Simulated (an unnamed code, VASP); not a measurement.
MgSe: VASP beside the unnamed code

```
Mg Se
1.0
     4.21950    0.00000    0.00000
    -2.10975    3.65419    0.00000
     0.00000    0.00000    6.81863
Mg Se
2 2
Direct
  0.66667 0.33333 0.49819
  0.33333 0.66667 0.99819
  0.66667 0.33333 0.87681
  0.33333 0.66667 0.37681
```

Change from the starting cell: z stretched by +0.5 %, x and y held, PAW files.

Alike in both runs: functional PBEsol; k mesh 6 × 6 × 4; no spin polarisation.

The unnamed code relaxed the structure, and its values are those at the end. VASP's run is a single point on that final structure, the one shown.

|  | VASP | unnamed code |
| --- | --- | --- |
| version | VASP 6.6.1 | unnamed code |
| potentials or method | VASP PAW PBE potentials, release 64 (Mg, Se) | PAW with the unnamed code's default frozen-core files, scalar-relativistic |
| plane-wave cutoff (eV) | 600 | 420 |
| occupations | gaussian, width 0.01 eV | fixed |
| valence electrons in the cell | 16 | 52 |

|  | VASP | unnamed code | unnamed code less VASP |
| --- | --- | --- | --- |
| gap on the k mesh at the Fermi level (eV) | 2.52 | 2.52 | -0.003 |
| pressure (GPa) | -0.2 | -0.2 | 0.00 |

VASP's potentials were made for PBE, not for PBEsol. VASP's potentials hold 16 valence electrons a cell and the unnamed code's 52, so a difference there can come from the potentials and not from the codes.

Run times:

- unnamed code: 8.3 s of wall time on 2 threads of an Intel Xeon Platinum 8488C (Sapphire Rapids), started by `dft run input.yaml --threads 2 --pin off --max-ram 6144MiB --backend cpu --events-out ev --progress --plain --runs-dir out`.

Each run was timed once on a host shared with other jobs, which can slow it. The unnamed code's time covers its whole relaxation, of 3 steps. The unnamed code was a development build.
